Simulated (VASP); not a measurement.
# TiSi12N16 (a cell with a defect) in VASP: notebook

The runs below take TiSi12N16 (a cell with a defect) through single point, with PBE.

Program: VASP 6.6.1. These are calculated values, not measurements. Logs are shortened: lines on timing, memory, paths and dates and some standing lists are left out, and cuts for length are marked.

## (1) The cell of the first run

The cell holds a defect, 29 atoms: a = 7.663 Å, b = 7.663 Å, c = 5.852 Å, α = 90.00°, β = 90.00°, γ = 120.00°.

## (2) Single point, PBE

INCAR reads:

```
  ALGO = Normal
  EDIFF = 1E-6
  ENCUT = 520
  GGA = PE
  ISIF = 2
  ISMEAR = -1
  LASPH = True
  LCHARG = True
  LELF = True
  LREAL = Auto
  LVHAR = True
  LWAVE = False
  NBANDS = 90
  NELM = 80
  PREC = Accurate
  SIGMA = 0.01
```

KPOINTS reads:

```
Automatic mesh
0
Gamma
  1 1 1
  0.25 0.25 0.25
```

POSCAR reads:

```
TiSi12N16
1.0
    7.6633883300      0.0000000000      0.0000000000
   -3.8316941700      6.6366889800      0.0000000000
    0.0000000000      0.0000000000      5.8522780000
Si N Ti
12 16 1
Direct
    0.2254320575      0.8249803504      0.3743684083
    0.4070817804      0.2320450762      0.1318710424
    0.8222759887      0.5887589447      0.1276795121
    0.1758306653      0.4181363641      0.3774851434
    0.5940686051      0.7664354945      0.3750604465
    0.7729923355      0.1750219128      0.1296390910
    0.2349952143      0.8139346316      0.8742067619
    0.4016864755      0.2296270030      0.6216329778
    0.8212392937      0.5838546920      0.6233335122
    0.1511113440      0.3807928935      0.8800439760
    0.5865922779      0.7581877070      0.8749504039
    0.7698657864      0.1732454246      0.6231732327
    0.3372423319      0.6760575964      0.3756501315
    0.6633589305      0.3272829278      0.1291577399
    0.9647593412      0.6695279850      0.3757301003
    0.2902209529      0.9668952424      0.1185483670
    0.6620436612      0.6901069214      0.1246924702
    0.3326326560      0.3086204591      0.3753782715
    0.0267759716      0.3580389268      0.1401819941
    0.7006786660      0.0269898138      0.3756342402
    0.3279868194      0.6531276384      0.8733805879
    0.6598831868      0.3245791699      0.6268582935
    0.9642322919      0.6679871565      0.8756873819
    0.2895780835      0.9657760096      0.6302749118
    0.6679007855      0.6941342308      0.6254636229
    0.3270060488      0.2921679780      0.8784635658
    0.0265305174      0.3495291111      0.6168319413
    0.7193268267      0.0272140220      0.8761593349
    0.0426377931      0.0116820300     -0.1331713907
```

Potentials or basis: VASP PAW PBE potentials, release 64 (Si, N, Ti_sv).

On the command line:

```console
cat potpaw_PBE.64/Si/POTCAR potpaw_PBE.64/N/POTCAR potpaw_PBE.64/Ti_sv/POTCAR > POTCAR
mpirun -np 1 vasp_std > vasp.out
```

OUTCAR:

```text
EDIFF = 1E-6
   ENCUT = 520
   GGA = PE
   ISIF = 2
   ISMEAR = -1
   LASPH = True
   LREAL = Auto
   NELM = 80
   PREC = Accurate

 ion  position               nearest neighbor table
   1  0.225  0.825  0.374-  13 1.74  15 1.74  24 1.77  16 1.77   7 2.93   7 2.93   4 2.95   3 3.05
                             2 3.06   8 3.06   9 3.07   5 3.07
   2  0.407  0.232  0.132-  14 1.72  18 1.74  26 1.75  16 1.77   8 2.87  29 2.89   3 2.98   8 2.99
                             6 3.05   1 3.06  10 3.09   4 3.13
   3  0.822  0.589  0.128-  15 1.73  14 1.75  17 1.75  23 1.75   9 2.90   9 2.95   2 2.98   6 3.00
                             1 3.05   5 3.06  11 3.08   7 3.12
   4  0.176  0.418  0.377-  19 1.71  27 1.72  13 1.73  18 1.78  10 2.92   1 2.95  10 2.95   5 2.97
                             6 3.06  12 3.07   8 3.10   2 3.13
   5  0.594  0.766  0.375-  13 1.73  20 1.74  17 1.75  25 1.76  11 2.93  11 2.93   4 2.97   3 3.06
                            12 3.07   1 3.07   6 3.07   9 3.09
   6  0.773  0.175  0.130-  19 1.74  20 1.74  14 1.75  28 1.79  12 2.89  10 2.91  12 2.96   3 3.00
                             2 3.05   4 3.06   5 3.07  11 3.15
   7  0.235  0.814  0.874-  21 1.70  24 1.76  16 1.76  23 1.80  29 2.59   1 2.93   1 2.93  11 2.93
                            10 3.05   3 3.12   9 3.12   8 3.15
   8  0.402  0.230  0.622-  22 1.73  18 1.74  26 1.76  24 1.76  29 2.80   2 2.87   2 2.99   9 3.00
                             1 3.06  12 3.06  10 3.09   4 3.10   7 3.15
   9  0.821  0.584  0.623-  15 1.74  22 1.74  25 1.76  23 1.76   3 2.90   3 2.95  12 2.97   8 3.00
[... 5 lines left out ...]
  12  0.770  0.173  0.623-  22 1.74  27 1.74  20 1.74  28 1.78   6 2.89  10 2.95   6 2.96   9 2.97
                             8 3.06   4 3.07   5 3.07  11 3.13
  13  0.337  0.676  0.376-   5 1.73   4 1.73   1 1.74
  14  0.663  0.327  0.129-   2 1.72   6 1.75   3 1.75
  15  0.965  0.670  0.376-   3 1.73   9 1.74   1 1.74
  16  0.290  0.967  0.119-   7 1.76   2 1.77   1 1.77
  17  0.662  0.690  0.125-  11 1.74   3 1.75   5 1.75
  18  0.333  0.309  0.375-   2 1.74   8 1.74   4 1.78
  19  0.027  0.358  0.140-   4 1.71   6 1.74  10 1.76
  20  0.701  0.027  0.376-   5 1.74   6 1.74  12 1.74
  21  0.328  0.653  0.873-   7 1.70  11 1.73  10 1.83
  22  0.660  0.325  0.627-   8 1.73   9 1.74  12 1.74
  23  0.964  0.668  0.876-   3 1.75   9 1.76   7 1.80
  24  0.290  0.966  0.630-   7 1.76   8 1.76   1 1.77
  25  0.668  0.694  0.625-  11 1.75   5 1.76   9 1.76
  26  0.327  0.292  0.878-   2 1.75   8 1.76  10 1.79  29 2.17
  27  0.027  0.350  0.617-   4 1.72  12 1.74  10 1.76
  28  0.719  0.027  0.876-  12 1.78   6 1.79  11 1.79
  29  0.043  0.012  0.867-  26 2.17  10 2.52   7 2.59   8 2.80   2 2.89  11 3.03

  LATTYP: Found a hexagonal cell.
 ALAT       =     7.6633883300
 C/A-ratio  =     0.7636671597

  Lattice vectors:

 A1 = (   7.6633883300,   0.0000000000,   0.0000000000)
 A2 = (  -3.8316941700,   6.6366889800,   0.0000000000)
 A3 = (   0.0000000000,   0.0000000000,   5.8522780000)

Analysis of symmetry for initial positions (statically):
=====================================================================
 Subroutine PRICEL returns:
 Original cell was already a primitive cell.

 Routine SETGRP: Setting up the symmetry group for a
 hexagonal supercell.

 Subroutine GETGRP returns: Found  1 space group operations
 (whereof  1 operations were pure point group operations)
 out of a pool of 24 trial point group operations.

The static configuration has the point symmetry C_1 .

Analysis of symmetry for dynamics (positions and initial velocities):
=====================================================================
 Subroutine PRICEL returns:
 Original cell was already a primitive cell.

 Routine SETGRP: Setting up the symmetry group for a
 hexagonal supercell.

 Subroutine GETGRP returns: Found  1 space group operations
 (whereof  1 operations were pure point group operations)
 out of a pool of 24 trial point group operations.

The dynamic configuration has the point symmetry C_1 .

 Subroutine INISYM returns: Found  1 space group operations
 (whereof  1 operations are pure point group operations),
 and found     1 'primitive' translations

----------------------------------------------------------------------------------------

                                     Primitive cell

[... 48 lines left out ...]
                 6           6
[... 21 lines left out ...]
                28          28
                29          29

----------------------------------------------------------------------------------------

 KPOINTS: Automatic mesh

Automatic generation of k-mesh.
 Grid dimensions read from file:
 generate k-points for:    1    1    1

 Generating k-lattice:

  Cartesian coordinates                     Fractional coordinates (reciprocal lattice)
     0.130490582  0.075338772  0.000000000     1.000000000  0.000000000  0.000000000
     0.000000000  0.150677545  0.000000000     0.000000000  1.000000000  0.000000000
     0.000000000  0.000000000  0.170873632     0.000000000  0.000000000  1.000000000

  Length of vectors
     0.150677545  0.150677545  0.170873632

  Shift w.r.t. Gamma in fractional coordinates (k-lattice)
     0.250000000  0.250000000  0.250000000

 Subroutine IBZKPT returns following result:
 ===========================================

 Found      6 irreducible k-points:

 Following reciprocal coordinates:
            Coordinates               Weight
  0.250000  0.250000  0.250000      2.000000
 -0.250000  0.500000  0.250000      2.000000
  0.500000  0.250000  0.250000      2.000000
 -0.250000 -0.250000  0.250000      2.000000
  0.250000  0.500000  0.250000      2.000000
  0.500000 -0.250000  0.250000      2.000000
   k-points           NKPTS =      6   k-points in BZ     NKDIM =      6   number of bands    NBANDS=     90
   number of dos      NEDOS =    301   number of ions     NIONS =     29
   total plane-waves  NPLWV = 172800
   dimension x,y,z NGX =    60 NGY =   60 NGZ =   48
   dimension x,y,z NGXF=   120 NGYF=  120 NGZF=   96
   ions per type =              12  16   1
   NGX,Y,Z   is equivalent  to a cutoff of  13.02, 13.02, 13.64 a.u.
   NGXF,Y,Z  is equivalent  to a cutoff of  26.03, 26.03, 27.27 a.u.
 SYSTEM =  unknown system
   PREC   = accura    normal or accurate (medium, high low for compatibility)
   ISTART =      0    job   : 0-new  1-cont  2-samecut
   ICHARG =      2    charge: 1-file 2-atom 10-const
   ISPIN  =      1    spin polarized calculation?
   LNONCOLLINEAR =      F non collinear calculations
   LSORBIT =      F    spin-orbit coupling
   LASPH  =      T    aspherical Exc in radial PAW
   ENCUT  =  520.0 eV  38.22 Ry    6.18 a.u.  14.25 14.25 10.88*2*pi/ulx,y,z
   NELM   =     80;   NELMIN=  2; NELMDL= -5     # of ELM steps
   EDIFF  = 0.1E-05   stopping-criterion for ELM
   LREAL  =      T    real-space projection
   EDIFFG = 0.1E-04   stopping-criterion for IOM
   NSW    =      0    number of steps for IOM
   IBRION =     -1    ionic relax: 0-MD 1-quasi-New 2-CG
   NFREE  =      0    steps in history (QN), initial steepest desc. (CG)
   ISIF   =      2    stress and relaxation
   ISYM   =      2    0-nonsym 1-usesym 2-fastsym
   POTIM  = 0.5000    time-step for ionic-motion
   TEBEG  =    0.0;   TEEND  =   0.0 temperature during run
   PSTRESS=    0.0 pullay stress
   NELECT =     140.0000    total number of electrons
   NUPDOWN=      -1.0000    fix difference up-down
   EMIN   =  10.00;   EMAX   =-10.00  energy-range for DOS
   EFERMI =   0.00;   METHOD = LEGACY
   ISMEAR =    -1;   SIGMA  =   0.01  broadening in eV -4-tet -1-fermi 0-gaus
   EFERMI_NEDOS =   21; number of points for ismear=-14 and -15
   IALGO  =     38    algorithm
   IMIX   =      4    mixing-type and parameters
     AMIX     =   0.40;   BMIX     =  1.00
     AMIX_MAG =   1.60;   BMIX_MAG =  1.00
  volume/ion in A,a.u.               =      10.26        69.26
  Fermi-wavevector in a.u.,A,eV,Ry     =   1.273166  2.405935 22.054393  1.620952
  Thomas-Fermi vector in A             =   2.406005
   LORBIT       =      0    0 simple, 1 ext, 2 COOP (PROOUT), +10 PAW based schemes
   GGA     = PE    functional components
   LHFCALC =     F    Hartree Fock is set to
   AEXX    =    0.0000 exact exchange contribution
   IVDW    =     0    specifies the selected vdW correction
   LEPSILON=     F    determine dielectric tensor
   LRPA    =     F    only Hartree local field effects (RPA)
 non-spin polarized calculation
  energy-cutoff  :      520.00
  volume of cell :      297.64
 maximum number of plane-waves:      8005
 NGX is ok and might be reduce to    60
   NGX = 29   NGY = 29   NGZ = 21

 number of electron     139.9999993 magnetization

 Free energy of the ion-electron system (eV)
  ---------------------------------------------------
  ext. energy  EPLUGINS =         0.00000000
  ---------------------------------------------------
  free energy    TOTEN  =      -230.68767325 eV

  energy without entropy =     -230.68765058  energy(sigma->0) =     -230.68766192

 E-fermi :  10.8375     XC(G=0): -11.1516

 val. band max:       10.7501894381   @ k =   0.2500   0.5000   0.2500
 cond. band min:      10.9213579080   @ k =   0.5000   0.2500   0.2500
 fundamental gap:      0.1711684699
 Fermi energy:        10.8375432150

 k-point     1 :       0.2500    0.2500    0.2500
  band No.  band energies     occupation
      1     -46.2179      2.00000
      2     -22.8712      2.00000
      3     -22.6525      2.00000
      4     -22.3508      2.00000
      5     -10.3747      2.00000
      6      -9.9778      2.00000
[... 499 lines left out ...]
     81      13.0472      0.00000
     82      13.0911      0.00000
 [bands above 82 left out]

------------------------ aborting loop because EDIFF is reached ----------------------------------------

  FORCE on cell =-STRESS in cart. coord.  units (eV):
  Direction    XX          YY          ZZ          XY          YZ          ZX
  --------------------------------------------------------------------------------------
  -------------------------------------------------------------------------------------
  Total        4.7537354      5.9867502      9.1278669      0.0917957      0.0850105     -0.2182415
  in kB       25.5887068     32.2258566     49.1340580      0.4941238      0.4575998     -1.1747643
  external PRESSURE =      35.6495405 kB  Pullay stress =       0.0000000 kB

 VOLUME and BASIS-vectors are now :
 -----------------------------------------------------------------------------
  energy-cutoff  :      520.00
  volume of cell :      297.64
      direct lattice vectors                 reciprocal lattice vectors
     7.663388330  0.000000000  0.000000000     0.130490582  0.075338772  0.000000000
    -3.831694170  6.636688980  0.000000000     0.000000000  0.150677545  0.000000000
     0.000000000  0.000000000  5.852278000     0.000000000  0.000000000  0.170873632

 POSITION                                       TOTAL-FORCE (eV/Angst)
 -----------------------------------------------------------------------------------
     -1.43350      5.47514      2.19091        -0.062012     -0.074139     -0.006878
      2.23050      1.54001      0.77175        -0.149725      0.012729     -0.019545
      4.04548      3.90741      0.74722         0.047410     -0.173532     -0.058008
     -0.25471      2.77504      2.20915         0.058829      0.015235     -0.030791
      1.61583      5.08659      2.19496         0.005721     -0.130647      0.023566
      5.25311      1.16157      0.75868         0.064495      0.106325      0.026697
[... 21 lines left out ...]
      5.40820      0.18061      5.12753         0.008649      0.025104      0.019548
      0.28199      0.07753      5.07292         0.068596     -0.235141     -0.263506
 -----------------------------------------------------------------------------------
    total drift:                               -0.007214     -0.001352     -0.002541

  FREE ENERGIE OF THE ION-ELECTRON SYSTEM (eV)
  ---------------------------------------------------
  free  energy   TOTEN  =      -230.6876732523 eV

  energy  without entropy=     -230.6876505819  energy(sigma->0) =     -230.68766192
```

Run time: 4.9 min. Hardware: 1 thread of Intel Xeon Platinum 8488C (Sapphire Rapids), shared host; peak memory 0.47 GiB.

Results:

| Item | Value |
| --- | --- |
| Free energy | -230.6877 eV |
| Pressure | 3.6 GPa |
| Largest force | 0.360 eV/Å |
| Band gap on the k mesh | 0.17 eV |

Forces on the atoms (eV/Å):
```
Si  -0.062 -0.074 -0.007
Si  -0.150  0.013 -0.020
Si   0.047 -0.174 -0.058
Si   0.059  0.015 -0.031
Si   0.006 -0.131  0.024
Si   0.064  0.106  0.027
Si  -0.111  0.010  0.014
Si   0.014  0.118  0.008
Si  -0.081  0.150  0.059
Si   0.035  0.253  0.098
Si   0.117 -0.087 -0.007
Si   0.025  0.121 -0.108
N   -0.011  0.007  0.039
N    0.030  0.004 -0.072
N    0.161  0.057  0.069
N    0.009 -0.095 -0.015
N   -0.011  0.029  0.109
N    0.024 -0.060  0.074
N   -0.133 -0.109 -0.019
N   -0.023  0.129  0.041
N   -0.091 -0.070  0.084
N    0.091  0.027 -0.049
N   -0.003  0.071  0.007
N    0.052 -0.046  0.123
N   -0.083  0.024 -0.009
N    0.071  0.052 -0.192
N   -0.123 -0.132  0.057
N    0.009  0.025  0.020
Ti   0.069 -0.235 -0.264
```

Stress tensor (GPa, compression positive):
```
 2.56  0.05 -0.12
 0.05  3.22  0.05
-0.12  0.05  4.91
```

Levels at points of the mesh, in eV from the valence-band top:
```
           k point  band 67  band 68  band 69  band 70  band 71  band 72  band 73  band 74
(0.25, 0.25, 0.25)    -4.28    -4.05    -0.26    -0.06     0.23     0.72     0.91     1.26
```

Caveat: semilocal functionals underestimate gaps, and a narrow one can read as zero.

[end of part 1 of 2]
